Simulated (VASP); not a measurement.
# VO2 (P4_2/mnm) in VASP: relaxation of cell and atoms with r2SCAN

Aim: the relaxation of cell and atoms of VO2 with r2SCAN.

Everything below comes from runs of VASP 6.6.1. Logs are shortened: lines on timing, memory, paths and dates and some standing lists are left out, and cuts for length are marked.

**1. The cell of the first run**

It takes space group P4_2/mnm (No. 136, tetragonal). The conventional cell has a = 4.507 Å, b = 4.507 Å, c = 3.044 Å, α = 90.00°, β = 90.00°, γ = 90.00°. Within 2.5 Å of V (site symmetry mmm) lie 6 O at 1.91 to 1.99 Å. Within 2.6 Å of O (site symmetry m2m) lie 3 V at 1.91 to 1.99 Å and 1 O at 2.55 Å.

**2. Relaxation of cell and atoms, r2SCAN, collinear spin, ferromagnetic start**

POSCAR reads:

```
VO2
1.0
    4.5072020454      0.0000000000      0.0000000000
    0.0000000000      4.5072020454      0.0000000000
    0.0000000000      0.0000000000      3.0444500000
V O
2 4
Direct
    0.0000000000      0.0000000000      0.0000000000
    0.5000000000      0.5000000000      0.5000000000
    0.2996420000      0.2996420000      0.0000000000
    0.7003580000      0.7003580000      0.0000000000
    0.7996420000      0.2003580000      0.5000000000
    0.2003580000      0.7996420000      0.5000000000
```

INCAR.step1 reads:

```
SYSTEM = VO2
  PREC = Accurate
  ENCUT = 660
  ISMEAR = 0
  SIGMA = 0.1
  LREAL = .FALSE.
  LASPH = .TRUE.
  NELM = 200
  ISPIN = 2
  MAGMOM = 0.96 0.96 0 0 0 0
  LMAXMIX = 4
  GGA = PE
  ALGO = Normal
  EDIFF = 1E-5
  LWAVE = .TRUE.
  LCHARG = .FALSE.
  GGA_COMPAT = .FALSE.
  IBRION = 2
  ISIF = 3
  EDIFFG = -0.005
  NELMIN = 4
  NSW = 100
  KPAR = 4
```

INCAR.step2 reads:

```
SYSTEM = VO2
  PREC = Accurate
  ENCUT = 660
  EDIFF = 1E-7
  ISMEAR = 0
  SIGMA = 0.1
  LREAL = .FALSE.
  LASPH = .TRUE.
  NELM = 200
  ALGO = Normal
  ISIF = 3
  LWAVE = .FALSE.
  LCHARG = .FALSE.
  ISPIN = 2
  MAGMOM = 0.96 0.96 0 0 0 0
  LORBIT = 11
  LMAXMIX = 4
  METAGGA = R2SCAN
  LMIXTAU = .TRUE.
  IBRION = 2
  NSW = 90
  EDIFFG = -0.04
  ISTART = 1
  GGA_COMPAT = .FALSE.
  NELMIN = 4
  KPAR = 4
```

KPOINTS reads:

```
regular mesh
0
G
  4 4 6
  0 0 0
```

Potentials or basis: VASP PAW PBE potentials, release 64 (V_sv, O).

On the command line:

```bash
$ cat potpaw_PBE.64/V_sv/POTCAR potpaw_PBE.64/O/POTCAR > POTCAR
$ cp INCAR.step1 INCAR
$ mpirun -np 4 vasp_std > vasp.out
$ cp INCAR.step2 INCAR
$ mpirun -np 4 vasp_std > vasp.out
```

OUTCAR:

```text
SYSTEM = VO2
   PREC = Accurate
   ENCUT = 660
   EDIFF = 1E-7
   ISMEAR = 0
   LREAL = .FALSE.
   LASPH = .TRUE.
   NELM = 200
   ISIF = 3
   ISPIN = 2
   LORBIT = 11
   METAGGA = R2SCAN
   IBRION = 2
   NSW = 90
   EDIFFG = -0.04
   ISTART = 1
   NELMIN = 4

 ion  position               nearest neighbor table
   1  0.000  0.000  0.000-   3 1.91   4 1.91   5 1.99   6 1.99   5 1.99   6 1.99
   2  0.500  0.500  0.500-   5 1.91   6 1.91   3 1.99   4 1.99   3 1.99   4 1.99
   3  0.300  0.300  0.000-   1 1.91   2 1.99   2 1.99
   4  0.700  0.700  0.000-   1 1.91   2 1.99   2 1.99
   5  0.800  0.200  0.500-   2 1.91   1 1.99   1 1.99
   6  0.200  0.800  0.500-   2 1.91   1 1.99   1 1.99

  LATTYP: Found a simple tetragonal cell.
 ALAT       =     4.5072020454
 C/A-ratio  =     0.6754633960

  Lattice vectors:

 A1 = (   4.5072020454,   0.0000000000,   0.0000000000)
 A2 = (   0.0000000000,   4.5072020454,   0.0000000000)
 A3 = (   0.0000000000,   0.0000000000,   3.0444500000)

Analysis of symmetry for initial positions (statically):
=====================================================================
 Subroutine PRICEL returns:
 Original cell was already a primitive cell.

 Routine SETGRP: Setting up the symmetry group for a
 simple tetragonal supercell.

 Subroutine GETGRP returns: Found 16 space group operations
 (whereof  8 operations were pure point group operations)
 out of a pool of 16 trial point group operations.

The static configuration has the point symmetry D_2h.
 The point group associated with its full space group is D_4h.

Analysis of symmetry for dynamics (positions and initial velocities):
=====================================================================
 Subroutine PRICEL returns:
 Original cell was already a primitive cell.

 Routine SETGRP: Setting up the symmetry group for a
 simple tetragonal supercell.

 Subroutine GETGRP returns: Found 16 space group operations
 (whereof  8 operations were pure point group operations)
 out of a pool of 16 trial point group operations.

The dynamic configuration has the point symmetry D_2h.
 The point group associated with its full space group is D_4h.

Analysis of structural, dynamic, and magnetic symmetry:
=====================================================================
 Subroutine PRICEL returns:
 Original cell was already a primitive cell.

 Routine SETGRP: Setting up the symmetry group for a
 simple tetragonal supercell.

 Subroutine GETGRP returns: Found 16 space group operations
 (whereof  8 operations were pure point group operations)
 out of a pool of 16 trial point group operations.

The overall configuration has the point symmetry D_2h.
 The point group associated with its full space group is D_4h.

 Subroutine INISYM returns: Found 16 space group operations
 (whereof  8 operations are pure point group operations),
 and found     1 'primitive' translations

----------------------------------------------------------------------------------------

                                     Primitive cell

  volume of cell :      61.8476

  direct lattice vectors                    reciprocal lattice vectors
     4.507202045  0.000000000  0.000000000     0.221867134  0.000000000  0.000000000
     0.000000000  4.507202045  0.000000000     0.000000000  0.221867134  0.000000000
     0.000000000  0.000000000  3.044450000     0.000000000  0.000000000  0.328466554

  length of vectors
     4.507202045  4.507202045  3.044450000     0.221867134  0.221867134  0.328466554

  position of ions in fractional coordinates (direct lattice)
     0.000000000  0.000000000  0.000000000
     0.500000000  0.500000000  0.500000000
     0.299642000  0.299642000  0.000000000
     0.700358000  0.700358000  0.000000000
     0.799642000  0.200358000  0.500000000
     0.200358000  0.799642000  0.500000000

  ion indices of the primitive-cell ions
   primitive index   ion index
                 1           1
                 2           2
                 3           3
                 4           4
                 5           5
                 6           6

----------------------------------------------------------------------------------------

 KPOINTS: regular mesh

Automatic generation of k-mesh.
 Grid dimensions read from file:
 generate k-points for:    4    4    6

 Generating k-lattice:

  Cartesian coordinates                     Fractional coordinates (reciprocal lattice)
     0.055466783  0.000000000  0.000000000     0.250000000  0.000000000  0.000000000
     0.000000000  0.055466783  0.000000000     0.000000000  0.250000000  0.000000000
     0.000000000  0.000000000  0.054744426     0.000000000  0.000000000  0.166666667

  Length of vectors
     0.055466783  0.055466783  0.054744426

  Shift w.r.t. Gamma in fractional coordinates (k-lattice)
     0.000000000  0.000000000  0.000000000

 Subroutine IBZKPT returns following result:
 ===========================================

 Found     24 irreducible k-points:

 Following reciprocal coordinates:
            Coordinates               Weight
  0.000000  0.000000  0.000000      1.000000
  0.250000  0.000000  0.000000      4.000000
  0.500000  0.000000  0.000000      2.000000
  0.250000  0.250000  0.000000      4.000000
  0.500000  0.250000  0.000000      4.000000
  0.500000  0.500000  0.000000      1.000000
[... 16 lines left out ...]
  0.500000  0.250000  0.500000      4.000000
  0.500000  0.500000  0.500000      1.000000
   k-points           NKPTS =     24   k-points in BZ     NKDIM =     24   number of bands    NBANDS=     31
   number of dos      NEDOS =    301   number of ions     NIONS =      6
   total plane-waves  NPLWV =  44800
   dimension x,y,z NGX =    40 NGY =   40 NGZ =   28
   dimension x,y,z NGXF=    80 NGYF=   80 NGZF=   56
   ions per type =               2   4
   NGX,Y,Z   is equivalent  to a cutoff of  14.75, 14.75, 15.29 a.u.
   NGXF,Y,Z  is equivalent  to a cutoff of  29.51, 29.51, 30.58 a.u.
 SYSTEM =  VO2
   PREC   = accura    normal or accurate (medium, high low for compatibility)
   ISTART =      1    job   : 0-new  1-cont  2-samecut
   ICHARG =      0    charge: 1-file 2-atom 10-const
   ISPIN  =      2    spin polarized calculation?
   LNONCOLLINEAR =      F non collinear calculations
   LSORBIT =      F    spin-orbit coupling
   LASPH  =      T    aspherical Exc in radial PAW
   ENCUT  =  660.0 eV  48.51 Ry    6.96 a.u.   9.44  9.44  6.38*2*pi/ulx,y,z
   NELM   =    200;   NELMIN=  4; NELMDL=  0     # of ELM steps
   EDIFF  = 0.1E-06   stopping-criterion for ELM
   LREAL  =      F    real-space projection
   EDIFFG = -.4E-01   stopping-criterion for IOM
   NSW    =     90    number of steps for IOM
   IBRION =      2    ionic relax: 0-MD 1-quasi-New 2-CG
   NFREE  =      1    steps in history (QN), initial steepest desc. (CG)
   ISIF   =      3    stress and relaxation
   ISYM   =      2    0-nonsym 1-usesym 2-fastsym
   POTIM  = 0.5000    time-step for ionic-motion
   TEBEG  =    0.0;   TEEND  =   0.0 temperature during run
   PSTRESS=    0.0 pullay stress
   NELECT =      50.0000    total number of electrons
   NUPDOWN=      -1.0000    fix difference up-down
   EMIN   =  10.00;   EMAX   =-10.00  energy-range for DOS
   EFERMI =   0.00;   METHOD = LEGACY
   ISMEAR =     0;   SIGMA  =   0.10  broadening in eV -4-tet -1-fermi 0-gaus
   EFERMI_NEDOS =   21; number of points for ismear=-14 and -15
   IALGO  =     38    algorithm
   IMIX   =      4    mixing-type and parameters
     AMIX     =   0.40;   BMIX     =  1.00
     AMIX_MAG =   1.60;   BMIX_MAG =  1.00
  volume/ion in A,a.u.               =      10.31        69.56
  Fermi-wavevector in a.u.,A,eV,Ry     =   1.525073  2.881969 31.645064  2.325847
  Thomas-Fermi vector in A             =   2.633293
   LORBIT       =     11    0 simple, 1 ext, 2 COOP (PROOUT), +10 PAW based schemes
   METAGGA = R2SCAN    functional components
   LHFCALC =     F    Hartree Fock is set to
   AEXX    =    0.0000 exact exchange contribution
   IVDW    =     0    specifies the selected vdW correction
   LEPSILON=     F    determine dielectric tensor
   LRPA    =     F    only Hartree local field effects (RPA)
 conjugate gradient relaxation of ions
 spin polarized calculation
 Gauss-broadening in eV      SIGMA  =   0.10
  energy-cutoff  :      660.00
  volume of cell :       61.85
 maximum number of plane-waves:      2425
 NGX is ok and might be reduce to    40

--------------------------------------- Ionic step        1  -------------------------------------------

 number of electron      49.9999994 magnetization       2.0000000

 Free energy of the ion-electron system (eV)
  ---------------------------------------------------
  ext. energy  EPLUGINS =         0.00000000
  ---------------------------------------------------
  free energy    TOTEN  =       -67.68949863 eV

  energy without entropy =      -67.65963756  energy(sigma->0) =      -67.67456809

------------------------ aborting loop EDIFF was not reached (unconverged)  ----------------------------

  FORCE on cell =-STRESS in cart. coord.  units (eV):
  Direction    XX          YY          ZZ          XY          YZ          ZX
  --------------------------------------------------------------------------------------
  -------------------------------------------------------------------------------------
  Total       -2.0343756     -2.0343756     -8.6774517     -0.0000000      0.0000000      0.0000000
  in kB      -52.7009969    -52.7009969   -224.7915026     -0.0000000      0.0000000      0.0000000
  external PRESSURE =    -110.0644988 kB  Pullay stress =       0.0000000 kB
[... 227 lines left out ...]
--------------------------------------- Ionic step        7  -------------------------------------------

 number of electron      49.9999991 magnetization       2.0000000

 Free energy of the ion-electron system (eV)
  ---------------------------------------------------
  ext. energy  EPLUGINS =         0.00000000
  ---------------------------------------------------
  free energy    TOTEN  =       -68.02578146 eV

  energy without entropy =      -68.01787551  energy(sigma->0) =      -68.02182849

 E-fermi :   6.1077     XC(G=0): -12.6128

 val. band max:        6.0954768992   @ k =   0.2500   0.2500   0.1667
 cond. band min:       6.1246065778   @ k =   0.2500   0.0000   0.1667
 fundamental gap:      0.0291296786
 Fermi energy:         6.1076788801

 spin component 1

 k-point     1 :       0.0000    0.0000    0.0000
  band No.  band energies     occupation
      1     -62.6502      1.00000
      2     -62.6402      1.00000
      3     -35.3865      1.00000
      4     -35.3865      1.00000
      5     -35.2770      1.00000
      6     -35.2770      1.00000
[... 805 lines left out ...]
     30       6.7891      0.00000
     31      10.0259      0.00000
 Fermi energy:         6.1076788801

 spin component 2

 k-point     1 :       0.0000    0.0000    0.0000
  band No.  band energies     occupation
      1     -61.1394      1.00000
      2     -61.1284      1.00000
      3     -33.9467      1.00000
      4     -33.9467      1.00000
      5     -33.7858      1.00000
      6     -33.7629      1.00000
[... 838 lines left out ...]
  FREE ENERGIE OF THE ION-ELECTRON SYSTEM (eV)
  ---------------------------------------------------
  free  energy   TOTEN  =       -68.0257814637 eV

  energy  without entropy=      -68.0178755066  energy(sigma->0) =      -68.02182849

 reached required accuracy - stopping structural energy minimisation

 total charge

# of ion       s       p       d       tot
------------------------------------------
    1        2.278   6.340   2.867  11.485
    2        2.278   6.340   2.867  11.485
    3        1.574   3.515   0.000   5.089
    4        1.574   3.515   0.000   5.089
    5        1.574   3.515   0.000   5.089
    6        1.574   3.515   0.000   5.089
--------------------------------------------------
tot         10.854  26.738   5.734  43.326

 magnetization (x)

# of ion       s       p       d       tot
------------------------------------------
    1        0.015   0.013   1.094   1.121
    2        0.015   0.013   1.094   1.121
    3       -0.002  -0.083   0.000  -0.085
    4       -0.002  -0.083   0.000  -0.085
    5       -0.002  -0.083   0.000  -0.085
    6       -0.002  -0.083   0.000  -0.085
--------------------------------------------------
tot          0.020  -0.305   2.188   1.903
```

Wall time 39 min (4 MPI ranks of Intel Xeon Platinum 8259CL at 2.50GHz (Skylake/Cascade Lake), shared host); peak memory 0.34 GiB.

What came out:

- Free energy: -68.0258 eV
- Relaxed volume: 9.76 Å³/atom
- Relaxed cell: a = 4.541 Å, b = 4.541 Å, c = 2.839 Å, α = 90.00°, β = 90.00°, γ = 90.00°
- Space group after relaxing (to 0.1 Å): P4_2/mnm (No. 136)
- Energy gained by relaxing: 56.0 meV/atom
- Ionic steps: 7
- Pressure after relaxing: -0.1 GPa
- Largest force after relaxing: 0.024 eV/Å
- Band gap on the k mesh: zero (filled and empty bands overlap)
- Net moment: 2.00 μB per cell
- Site moments: V +1.12; O -0.09 μB
- Valence electrons inside the program's atomic spheres: V 11.48; O 5.09

Forces in eV/Å, atoms in the order of the input:
```
V    0.000  0.000  0.000
V    0.000  0.000  0.000
O   -0.017 -0.017  0.000
O    0.017  0.017  0.000
O   -0.017  0.017  0.000
O    0.017 -0.017  0.000
```

Stress tensor (GPa, compression positive):
```
-0.01  0.00  0.00
 0.00 -0.01  0.00
 0.00  0.00 -0.17
```

The path:
| step | energy change (eV) | largest force (eV/Å) | pressure (GPa) | volume (Å³) |
| --- | --- | --- | --- | --- |
| 1 | 0.0000 | 0.1368 | -11.01 | 61.85 |
| 2 | -0.1996 | 0.1621 | 14.40 | 55.67 |
| 3 | -0.2660 | 0.0830 | 3.93 | 57.50 |
| 4 | -0.3323 | 0.1261 | 2.04 | 58.17 |
| 5 | -0.3328 | 0.1099 | 2.14 | 58.12 |
| 6 | -0.3307 | 0.0797 | -2.78 | 59.13 |
| 7 | -0.3363 | 0.0237 | -0.06 | 58.56 |

Final structure:
```cif
data_structure
_symmetry_space_group_name_H-M 'P 1'
_symmetry_Int_Tables_number 1
_cell_length_a 4.5414
_cell_length_b 4.5414
_cell_length_c 2.8393
_cell_angle_alpha 90.000
_cell_angle_beta 90.000
_cell_angle_gamma 90.000
_cell_volume 58.56
loop_
_atom_site_label
_atom_site_type_symbol
_atom_site_fract_x
_atom_site_fract_y
_atom_site_fract_z
_atom_site_occupancy
V1 V 0.00000 0.00000 0.00000 1
V2 V 0.50000 0.50000 0.50000 1
O1 O 0.30076 0.30076 0.00000 1
O2 O 0.69924 0.69924 0.00000 1
O3 O 0.80076 0.19924 0.50000 1
O4 O 0.19924 0.80076 0.50000 1
```

Levels at points of the mesh, in eV from the Fermi level:
Spin up:
```csv
k point,band 23,band 24,band 25,band 26,band 27,band 28,band 29,band 30
"(0.00, 0.00, 0.00)",-1.94,-1.49,-0.97,-0.55,-0.51,-0.51,-0.15,2.07
"(0.50, 0.00, 0.00)",-2.20,-2.20,-0.21,-0.21,0.15,0.15,1.12,1.12
"(0.50, 0.50, 0.00)",-2.80,-2.80,-0.88,-0.88,-0.49,-0.49,1.54,1.54
"(0.00, 0.00, 0.50)",-3.21,-3.21,0.51,0.51,0.69,0.69,1.03,1.03
"(0.50, 0.00, 0.50)",-2.55,-2.55,-0.85,-0.85,0.68,0.68,1.39,1.39
"(0.50, 0.50, 0.50)",-2.29,-2.29,0.18,0.18,0.41,0.41,0.68,0.68
```
Spin down:
```
           k point  band 22  band 23  band 24  band 25  band 26  band 27
(0.00, 0.00, 0.00)    -2.14    -2.14    -1.62     0.66     0.73     1.34
(0.50, 0.00, 0.00)    -3.26    -2.41    -2.41     1.28     1.28     2.21
(0.50, 0.50, 0.00)    -2.97    -2.93    -2.93     0.61     0.61     1.65
(0.00, 0.00, 0.50)    -4.08    -3.24    -3.24     1.88     1.88     2.20
(0.50, 0.00, 0.50)    -3.73    -2.78    -2.78     0.91     0.91     2.19
(0.50, 0.50, 0.50)    -3.01    -2.38    -2.38     1.55     1.55     2.19
```

Caveat: the PAW data sets were made with another functional, which shifts forces and pressure a little; semilocal functionals often make such compounds metallic where correlation or magnetic order opens a gap, which also shifts bond lengths.

The gap in the log of VASP goes by the Fermi energy; the results here count the filled bands.